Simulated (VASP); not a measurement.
# ZnS: single point with PBE

The system is ZnS.

```
Zn S
1.0
     3.82270    0.00000    0.00000
    -1.91135    3.31056    0.00000
     0.00000    0.00000   12.52000
Zn S
4 4
Cartesian
  0.0000 0.0000 0.0000
  0.0000 0.0000 6.2600
  0.0000 2.2070 3.1300
  1.9114 1.1035 9.3900
  0.0000 0.0000 2.3475
  0.0000 0.0000 8.6075
  0.0000 2.2070 5.4775
  1.9114 1.1035 11.7375
```

```
Program                : VASP 6.6.1
Task                   : single point
Functional             : PBE
Potentials or basis    : VASP PAW PBE potentials, release 64 (Zn, S)
Cutoff                 : 500 eV
k mesh                 : 6 × 6 × 2
Occupations            : gaussian, width 0.1 eV
Spin                   : no spin polarisation
Dipole correction      : no
Further INCAR settings : ALGO = Normal; EDIFF = 1e-06; NBANDS = 46
```

```
Pressure               : 1.5 GPa
Largest force          : 0.045 eV/Å
Band gap on the k mesh : 2.13 eV
```

Forces in eV/Å, atoms in the order of the input:
```
Zn   0.000  0.000  0.024
Zn   0.000  0.000  0.024
Zn   0.000  0.000  0.009
Zn   0.000  0.000  0.009
S    0.000  0.000 -0.045
S    0.000  0.000 -0.045
S    0.000  0.000  0.012
S    0.000  0.000  0.012
```

Stress tensor (GPa, compression positive):
```
1.53 0.00 0.00
0.00 1.53 0.00
0.00 0.00 1.36
```

Levels at points of the mesh, in eV from the valence-band top:
| k point | band 33 | band 34 | band 35 | band 36 | band 37 | band 38 | band 39 | band 40 |
| --- | --- | --- | --- | --- | --- | --- | --- | --- |
| (0.00, 0.00, 0.00) | -0.45 | -0.04 | 0.00 | 0.00 | 2.13 | 3.19 | 3.38 | 3.62 |
| (0.50, 0.00, 0.00) | -1.58 | -1.57 | -1.10 | -0.87 | 3.31 | 3.37 | 3.77 | 4.35 |
| (0.00, 0.00, 0.50) | -0.14 | -0.14 | -0.14 | -0.14 | 2.98 | 2.98 | 3.32 | 3.32 |
| (0.50, 0.00, 0.50) | -1.50 | -1.50 | -1.10 | -1.10 | 3.70 | 3.70 | 4.03 | 4.03 |

Wall time 2.1 min on 1 thread of Intel Xeon 8481C (shared host), peak memory 0.29 GiB.

As with any semilocal functional, this PBE gap is likely too small.
